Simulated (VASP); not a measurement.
# PbS in VASP: notebook

The runs below take PbS through single point, with PBEsol+D4.

All numbers are computed with VASP 6.6.1; they aren't measurements. Logs are shortened: lines on timing, memory, paths and dates and some standing lists are left out, and cuts for length are marked.

### Step 1. The cell of the first run

The cell holds a slab with vacuum, 2 atoms: a = 4.090 Å, b = 3.788 Å, c = 14.361 Å, α = 90.00°, β = 90.00°, γ = 90.00°.

### Step 2. Single point, PBEsol+D4

INCAR

```
SYSTEM = PbS
ALGO = Normal ; DIPOL = 0.5 0.5 0.500
EDIFF = 1E-6 ; ENCUT = 400
GGA = PS ; GGA_COMPAT = .FALSE.
IDIPOL = 3 ; ISIF = 2
ISMEAR = 1 ; IVDW = 13
LASPH = .TRUE. ; LCHARG = .FALSE.
LDIPOL = .TRUE. ; LREAL = .FALSE.
LWAVE = .FALSE. ; NBANDS = 17
NELM = 120 ; NELMDL = -8
PREC = Accurate ; SIGMA = 0.05
```

KPOINTS

```
k-points
0
G
  4 4 1
  0 0 0
```

POSCAR

```
PbS
1.0
    4.0896976867      0.0000000000      0.0000000000
    0.0000000000      3.7881670000      0.0000000000
    0.0000000000      0.0000000000     14.3611881809
Pb S
1 1
Direct
    0.0000000000      0.0000000000      0.4177927289
    0.9999999489      0.5000000000      0.5822072711
```

Potentials or basis: VASP PAW PBE potentials, release 64 (Pb_d, S).

Started as:

```sh
$ cat potpaw_PBE.64/Pb_d/POTCAR potpaw_PBE.64/S/POTCAR > POTCAR
$ mpirun -np 1 vasp_std > vasp.out
```

OUTCAR:

```text
SYSTEM = PbS
   EDIFF = 1E-6
   ENCUT = 400
   GGA = PS
   ISIF = 2
   ISMEAR = 1
   IVDW = 13
   LASPH = .TRUE.
   LREAL = .FALSE.
   NELM = 120
   NELMDL = -8
   PREC = Accurate

 ion  position               nearest neighbor table
   1  0.000  0.000  0.418-   2 3.03   2 3.03
   2  1.000  0.500  0.582-   1 3.03   1 3.03

  LATTYP: Found a simple orthorhombic cell.
 ALAT       =     3.7881670000
 B/A-ratio  =     1.0795980448
 C/A-ratio  =     3.7910652252

  Lattice vectors:

 A1 = (   0.0000000000,  -3.7881670000,   0.0000000000)
 A2 = (   4.0896976867,   0.0000000000,   0.0000000000)
 A3 = (   0.0000000000,   0.0000000000,  14.3611881809)

Analysis of symmetry for initial positions (statically):
=====================================================================
 Subroutine PRICEL returns:
 Original cell was already a primitive cell.

 Routine SETGRP: Setting up the symmetry group for a
 simple orthorhombic supercell.

 Subroutine GETGRP returns: Found  4 space group operations
 (whereof  4 operations were pure point group operations)
 out of a pool of  8 trial point group operations.

The static configuration has the point symmetry C_2v.

Analysis of symmetry for dynamics (positions and initial velocities):
=====================================================================
 Subroutine PRICEL returns:
 Original cell was already a primitive cell.

 Routine SETGRP: Setting up the symmetry group for a
 simple orthorhombic supercell.

 Subroutine GETGRP returns: Found  4 space group operations
 (whereof  4 operations were pure point group operations)
 out of a pool of  8 trial point group operations.

The dynamic configuration has the point symmetry C_2v.

 Subroutine INISYM returns: Found  4 space group operations
 (whereof  4 operations are pure point group operations),
 and found     1 'primitive' translations

----------------------------------------------------------------------------------------

                                     Primitive cell

  volume of cell :     222.4901

  direct lattice vectors                    reciprocal lattice vectors
     4.089697687  0.000000000  0.000000000     0.244516851  0.000000000  0.000000000
     0.000000000  3.788167000  0.000000000     0.000000000  0.263979914  0.000000000
     0.000000000  0.000000000 14.361188181     0.000000000  0.000000000  0.069632121

[... 70 lines left out ...]
   NSW    =      0    number of steps for IOM
   IBRION =     -1    ionic relax: 0-MD 1-quasi-New 2-CG
   NFREE  =      0    steps in history (QN), initial steepest desc. (CG)
   ISIF   =      2    stress and relaxation
   ISYM   =      2    0-nonsym 1-usesym 2-fastsym
   POTIM  = 0.5000    time-step for ionic-motion
   TEBEG  =    0.0;   TEEND  =   0.0 temperature during run
   PSTRESS=    0.0 pullay stress
   NELECT =      20.0000    total number of electrons
   NUPDOWN=      -1.0000    fix difference up-down
   EMIN   =  10.00;   EMAX   =-10.00  energy-range for DOS
   EFERMI =   0.00;   METHOD = LEGACY
   ISMEAR =     1;   SIGMA  =   0.05  broadening in eV -4-tet -1-fermi 0-gaus
   EFERMI_NEDOS =   21; number of points for ismear=-14 and -15
   IALGO  =     38    algorithm
   IMIX   =      4    mixing-type and parameters
     AMIX     =   0.40;   BMIX     =  1.00
     AMIX_MAG =   1.60;   BMIX_MAG =  1.00
  volume/ion in A,a.u.               =     111.25       750.72
  Fermi-wavevector in a.u.,A,eV,Ry     =   0.733356  1.385841  7.317355  0.537810
  Thomas-Fermi vector in A             =   1.826044
   LORBIT       =      0    0 simple, 1 ext, 2 COOP (PROOUT), +10 PAW based schemes
   GGA     = PS    functional components
   LHFCALC =     F    Hartree Fock is set to
   AEXX    =    0.0000 exact exchange contribution
   IVDW    =    13    specifies the selected vdW correction
   LEPSILON=     F    determine dielectric tensor
   LRPA    =     F    only Hartree local field effects (RPA)
 non-spin polarized calculation
 Methfessel and Paxton  Order N= 1 SIGMA  =   0.05
  energy-cutoff  :      400.00
  volume of cell :      222.49
 maximum number of plane-waves:      4088
 NGX is ok and might be reduce to    28

 number of electron      19.9999997 magnetization

 dipolmoment           0.000000      0.000000      0.258560 electrons x Angstroem

 Free energy of the ion-electron system (eV)
  ---------------------------------------------------
  ext. energy  EPLUGINS =         0.00000000
  ---------------------------------------------------
  free energy    TOTEN  =        -6.52721146 eV

  energy without entropy =       -6.52445077  energy(sigma->0) =       -6.52629123

 E-fermi :  -2.7006     XC(G=0):  -3.5794

 val. band max:       -2.7132707053   @ k =   0.5000   0.5000   0.0000
 cond. band min:      -2.6902458938   @ k =   0.0000   0.2500   0.0000
 fundamental gap:      0.0230248115
 Fermi energy:        -2.7005900417

 k-point     1 :       0.0000    0.0000    0.0000
  band No.  band energies     occupation
      1     -19.6943      2.00000
      2     -19.5908      2.00000
      3     -19.5695      2.00000
      4     -19.5555      2.00000
      5     -19.5365      2.00000
      6     -13.9103      2.00000
[... 157 lines left out ...]
      4     -19.5635      2.00000
      5     -19.5112      2.00000
      6     -13.2521      2.00000
[... 9 lines left out ...]
     16       4.6094      0.00000
     17       5.0430      0.00000

------------------------ aborting loop because EDIFF is reached ----------------------------------------

 vacuum level on the upper side and lower side of the slab       (xc-potential included)         1.258        -1.689

  DFT-D4 for vdW energy calculation

  Edisp (eV):   -0.17274

  FORCE on cell =-STRESS in cart. coord.  units (eV):
  Direction    XX          YY          ZZ          XY          YZ          ZX
  --------------------------------------------------------------------------------------
  -------------------------------------------------------------------------------------
  Total      -2.58727    -3.51545    -6.20495     0.00000     0.00000     0.00000
  in kB     -18.63121   -25.31514   -44.68254     0.00000     0.00000     0.00000
  external pressure =      -29.54 kB  Pullay stress =        0.00 kB

 VOLUME and BASIS-vectors are now :
 -----------------------------------------------------------------------------
  energy-cutoff  :      400.00
  volume of cell :      222.49
      direct lattice vectors                 reciprocal lattice vectors
     4.089697687  0.000000000  0.000000000     0.244516851  0.000000000  0.000000000
     0.000000000  3.788167000  0.000000000     0.000000000  0.263979914  0.000000000
     0.000000000  0.000000000 14.361188181     0.000000000  0.000000000  0.069632121

 POSITION                                       TOTAL-FORCE (eV/Angst)
 -----------------------------------------------------------------------------------
      0.00000      0.00000      6.00000         0.000000      0.000000      2.628029
      4.08970      1.89408      8.36119         0.000000      0.000000     -2.628029
 -----------------------------------------------------------------------------------
    total drift:                                0.000136      0.000000     -0.000444

  FREE ENERGIE OF THE ION-ELECTRON SYSTEM (eV)
  ---------------------------------------------------
  free  energy   TOTEN  =        -6.6999504256 eV

  energy  without entropy=       -6.6971897329  energy(sigma->0) =       -6.69903019

 vacuum level on the upper side and lower side of the slab         3.678         0.593
```

Wall time 51 s (1 thread of Intel Xeon (Emerald Rapids), shared host); peak memory 0.25 GiB.

Results:

```
Free energy                : -6.7000 eV
Largest force              : 2.628 eV/Å
Band gap on the k mesh     : zero (bands 10 and 11 overlap by 0.32 eV)
Dispersion energy per atom : -0.086 eV
```

Forces on the atoms (eV/Å):
```
Pb   0.000  0.000  2.628
S    0.000  0.000 -2.628
```

Levels at points of the mesh, in eV from the Fermi level:
```csv
k point,band 6,band 7,band 8,band 9,band 10,band 11,band 12,band 13,band 14,band 15
"(0.00, 0.00, 0.00)",-11.21,-8.25,-1.50,-0.17,-0.08,1.54,2.98,3.86,4.14,5.39
"(0.50, 0.00, 0.00)",-11.04,-7.73,-1.99,-1.16,-0.31,0.04,2.50,4.76,4.84,5.87
"(0.00, 0.50, 0.00)",-10.67,-7.72,-2.34,-1.92,0.20,0.73,2.37,3.74,5.44,6.16
"(0.50, 0.50, 0.00)",-10.55,-7.19,-1.90,-1.61,-0.85,-0.01,1.30,3.12,4.58,6.26
```

Caveat: the k points lie up to 0.41 Å⁻¹ apart; the PAW data sets were made with another functional, which shifts forces and pressure a little; spin-orbit coupling is left out, which moves the levels of the heavy elements.

### Step 3. Single point, PBEsol+D4

INCAR

```
SYSTEM = PbS
PREC = Accurate ; ENCUT = 400
EDIFF = 1E-6 ; ISMEAR = 1
SIGMA = 0.05 ; LREAL = .FALSE.
LASPH = .TRUE. ; NELM = 120
ALGO = Normal ; ISIF = 2
LWAVE = .FALSE. ; LCHARG = .FALSE.
LDIPOL = .TRUE. ; IDIPOL = 3
DIPOL = 0.5 0.5 0.500 ; GGA = PS
IVDW = 13 ; NBANDS = 28
GGA_COMPAT = .FALSE. ; NELMDL = -8
```

KPOINTS

```
regular mesh
0
G
  4 4 1
  0 0 0
```

POSCAR

```
PbS
1.0
    4.0896976867      0.0000000000      0.0000000000
    0.0000000000      3.7881670000      0.0000000000
    0.0000000000      0.0000000000     17.9029704523
Pb S
2 2
Direct
    0.0000000000      0.0000000000      0.3351399152
    0.4999999234      0.0000000000      0.5329720170
    0.9999999489      0.5000000000      0.4670279830
    0.4999998723      0.5000000000      0.6648600848
```

Potentials or basis: VASP PAW PBE potentials, release 64 (Pb_d, S).

Started as:

```sh
$ cat potpaw_PBE.64/Pb_d/POTCAR potpaw_PBE.64/S/POTCAR > POTCAR
$ mpirun -np 1 vasp_std > vasp.out
```

OUTCAR:

```text
SYSTEM = PbS
   PREC = Accurate
   ENCUT = 400
   EDIFF = 1E-6
   ISMEAR = 1
   LREAL = .FALSE.
   LASPH = .TRUE.
   NELM = 120
   ISIF = 2
   GGA = PS
   IVDW = 13
   NELMDL = -8

 ion  position               nearest neighbor table
   1  0.000  0.000  0.335-   3 3.03   3 3.03   2 4.09   2 4.09
   2  0.500  0.000  0.533-   3 3.03   3 3.03   4 3.03   4 3.03   3 3.03   3 3.03   1 4.09   1 4.09

   3  1.000  0.500  0.467-   2 3.03   2 3.03   1 3.03   1 3.03   2 3.03   2 3.03
   4  0.500  0.500  0.665-   2 3.03   2 3.03

  LATTYP: Found a simple orthorhombic cell.
 ALAT       =     3.7881670000
 B/A-ratio  =     1.0795980448
 C/A-ratio  =     4.7260246056

  Lattice vectors:

 A1 = (   0.0000000000,  -3.7881670000,   0.0000000000)
 A2 = (   4.0896976867,   0.0000000000,   0.0000000000)
 A3 = (   0.0000000000,   0.0000000000,  17.9029704523)

Analysis of symmetry for initial positions (statically):
=====================================================================
 Subroutine PRICEL returns:
 Original cell was already a primitive cell.

 Routine SETGRP: Setting up the symmetry group for a
 simple orthorhombic supercell.

 Subroutine GETGRP returns: Found  4 space group operations
 (whereof  4 operations were pure point group operations)
 out of a pool of  8 trial point group operations.

The static configuration has the point symmetry C_2v.

Analysis of symmetry for dynamics (positions and initial velocities):
=====================================================================
 Subroutine PRICEL returns:
 Original cell was already a primitive cell.

 Routine SETGRP: Setting up the symmetry group for a
 simple orthorhombic supercell.

 Subroutine GETGRP returns: Found  4 space group operations
 (whereof  4 operations were pure point group operations)
 out of a pool of  8 trial point group operations.

The dynamic configuration has the point symmetry C_2v.

 Subroutine INISYM returns: Found  4 space group operations
 (whereof  4 operations are pure point group operations),
 and found     1 'primitive' translations

----------------------------------------------------------------------------------------

                                     Primitive cell

  volume of cell :     277.3610

  direct lattice vectors                    reciprocal lattice vectors
     4.089697687  0.000000000  0.000000000     0.244516851  0.000000000  0.000000000
     0.000000000  3.788167000  0.000000000     0.000000000  0.263979914  0.000000000
     0.000000000  0.000000000 17.902970452     0.000000000  0.000000000  0.055856653

  length of vectors
     4.089697687  3.788167000 17.902970452     0.244516851  0.263979914  0.055856653

  position of ions in fractional coordinates (direct lattice)
     0.000000000  0.000000000  0.335139915
     0.499999923  0.000000000  0.532972017
     0.999999949  0.500000000  0.467027983
     0.499999872  0.500000000  0.664860085

  ion indices of the primitive-cell ions
   primitive index   ion index
                 1           1
                 2           2
                 3           3
[... 29 lines left out ...]
            Coordinates               Weight
  0.000000  0.000000  0.000000      1.000000
  0.250000  0.000000  0.000000      2.000000
  0.500000  0.000000  0.000000      1.000000
  0.000000  0.250000  0.000000      2.000000
  0.250000  0.250000  0.000000      4.000000
  0.500000  0.250000  0.000000      2.000000
  0.000000  0.500000  0.000000      1.000000
  0.250000  0.500000  0.000000      2.000000
  0.500000  0.500000  0.000000      1.000000
   k-points           NKPTS =      9   k-points in BZ     NKDIM =      9   number of bands    NBANDS=     28
   number of dos      NEDOS =    301   number of ions     NIONS =      4
   total plane-waves  NPLWV =  94080
   dimension x,y,z NGX =    28 NGY =   28 NGZ =  120
   dimension x,y,z NGXF=    56 NGYF=   56 NGZF=  240
   ions per type =               2   2
   NGX,Y,Z   is equivalent  to a cutoff of  11.38, 12.29, 11.14 a.u.
   NGXF,Y,Z  is equivalent  to a cutoff of  22.76, 24.58, 22.29 a.u.
 SYSTEM =  PbS
   PREC   = accura    normal or accurate (medium, high low for compatibility)
   ISTART =      0    job   : 0-new  1-cont  2-samecut
   ICHARG =      2    charge: 1-file 2-atom 10-const
   ISPIN  =      1    spin polarized calculation?
   LNONCOLLINEAR =      F non collinear calculations
   LSORBIT =      F    spin-orbit coupling
   LASPH  =      T    aspherical Exc in radial PAW
   ENCUT  =  400.0 eV  29.40 Ry    5.42 a.u.   6.67  6.18 29.20*2*pi/ulx,y,z
   NELM   =    120;   NELMIN=  2; NELMDL= -8     # of ELM steps
   EDIFF  = 0.1E-05   stopping-criterion for ELM
   LREAL  =      F    real-space projection
   EDIFFG = 0.1E-04   stopping-criterion for IOM
   NSW    =      0    number of steps for IOM
   IBRION =     -1    ionic relax: 0-MD 1-quasi-New 2-CG
   NFREE  =      0    steps in history (QN), initial steepest desc. (CG)
   ISIF   =      2    stress and relaxation
   ISYM   =      2    0-nonsym 1-usesym 2-fastsym
   POTIM  = 0.5000    time-step for ionic-motion
   TEBEG  =    0.0;   TEEND  =   0.0 temperature during run
   PSTRESS=    0.0 pullay stress
   NELECT =      40.0000    total number of electrons
   NUPDOWN=      -1.0000    fix difference up-down
   EMIN   =  10.00;   EMAX   =-10.00  energy-range for DOS
   EFERMI =   0.00;   METHOD = LEGACY
   ISMEAR =     1;   SIGMA  =   0.05  broadening in eV -4-tet -1-fermi 0-gaus
   EFERMI_NEDOS =   21; number of points for ismear=-14 and -15
   IALGO  =     38    algorithm
   IMIX   =      4    mixing-type and parameters
     AMIX     =   0.40;   BMIX     =  1.00
     AMIX_MAG =   1.60;   BMIX_MAG =  1.00
  volume/ion in A,a.u.               =      69.34       467.93
  Fermi-wavevector in a.u.,A,eV,Ry     =   0.858512  1.622352 10.028076  0.737043
  Thomas-Fermi vector in A             =   1.975728
   LORBIT       =      0    0 simple, 1 ext, 2 COOP (PROOUT), +10 PAW based schemes
   GGA     = PS    functional components
   LHFCALC =     F    Hartree Fock is set to
   AEXX    =    0.0000 exact exchange contribution
   IVDW    =    13    specifies the selected vdW correction
   LEPSILON=     F    determine dielectric tensor
   LRPA    =     F    only Hartree local field effects (RPA)
 non-spin polarized calculation
 Methfessel and Paxton  Order N= 1 SIGMA  =   0.05
  energy-cutoff  :      400.00
  volume of cell :      277.36
 maximum number of plane-waves:      5076
 NGX is ok and might be reduce to    28

 number of electron      39.9999991 magnetization

 dipolmoment           0.000000      0.000000      0.326025 electrons x Angstroem

 Free energy of the ion-electron system (eV)
  ---------------------------------------------------
  ext. energy  EPLUGINS =         0.00000000
  ---------------------------------------------------
  free energy    TOTEN  =       -15.04541591 eV

  energy without entropy =      -15.04580463  energy(sigma->0) =      -15.04554548

 E-fermi :  -0.9999     XC(G=0):  -4.7957

 val. band max:       -1.0062522026   @ k =   0.0000   0.0000   0.0000
 cond. band min:      -0.9786209939   @ k =   0.2500   0.0000   0.0000
 fundamental gap:      0.0276312087
 Fermi energy:        -0.9999227779

 k-point     1 :       0.0000    0.0000    0.0000
  band No.  band energies     occupation
      1     -18.6192      2.00000
      2     -18.5405      2.00000
      3     -18.5396      2.00000
      4     -18.5073      2.00000
      5     -18.4808      2.00000
      6     -17.7227      2.00000
[... 268 lines left out ...]
     27       3.3600      0.00000
     28       5.5425      0.00000

------------------------ aborting loop because EDIFF is reached ----------------------------------------

 vacuum level on the upper side and lower side of the slab       (xc-potential included)         1.675        -2.077

  DFT-D4 for vdW energy calculation

  Edisp (eV):   -0.54111

  FORCE on cell =-STRESS in cart. coord.  units (eV):
  Direction    XX          YY          ZZ          XY          YZ          ZX
  --------------------------------------------------------------------------------------
  -------------------------------------------------------------------------------------
  Total      -3.05060    -6.09964    -6.74404     0.00000     0.00000     0.00000
  in kB     -17.62180   -35.23462   -38.95700     0.00000     0.00000     0.00000
  external pressure =      -30.60 kB  Pullay stress =        0.00 kB

 VOLUME and BASIS-vectors are now :
 -----------------------------------------------------------------------------
  energy-cutoff  :      400.00
  volume of cell :      277.36
      direct lattice vectors                 reciprocal lattice vectors
     4.089697687  0.000000000  0.000000000     0.244516851  0.000000000  0.000000000
     0.000000000  3.788167000  0.000000000     0.000000000  0.263979914  0.000000000
     0.000000000  0.000000000 17.902970452     0.000000000  0.000000000  0.055856653

 POSITION                                       TOTAL-FORCE (eV/Angst)
 -----------------------------------------------------------------------------------
      0.00000      0.00000      6.00000         0.000000      0.000000      1.338997
      2.04485      0.00000      9.54178         0.000000      0.000000      1.294298
      4.08970      1.89408      8.36119         0.000000      0.000000     -1.196424
      2.04485      1.89408     11.90297         0.000000      0.000000     -1.436871
 -----------------------------------------------------------------------------------
    total drift:                                0.000713      0.000000      0.000220

  FREE ENERGIE OF THE ION-ELECTRON SYSTEM (eV)
  ---------------------------------------------------
  free  energy   TOTEN  =       -15.5865228707 eV

  energy  without entropy=      -15.5869115855  energy(sigma->0) =      -15.58665244

 vacuum level on the upper side and lower side of the slab         5.660         1.765
```

Run time: 2.2 min. Hardware: 1 thread of Intel Xeon 8481C, shared host; peak memory 0.3 GiB.

Results:

- Free energy: -15.5865 eV
- Largest force: 1.437 eV/Å
- Band gap on the k mesh: zero (bands 20 and 21 overlap by 0.67 eV)
- Dispersion energy per atom: -0.135 eV

Forces in eV/Å, atoms in the order of the input:
```
Pb   0.000  0.000  1.339
Pb   0.000  0.000  1.294
S    0.000  0.000 -1.196
S    0.000  0.000 -1.437
```

Caveat: the k points lie up to 0.41 Å⁻¹ apart, too coarse for converged energies and pressures of a metal; the PAW data sets were made with another functional, which shifts forces and pressure a little; spin-orbit coupling is left out, which moves the levels of the heavy elements.

The gap in the log of VASP goes by the Fermi energy; the results here count the filled bands.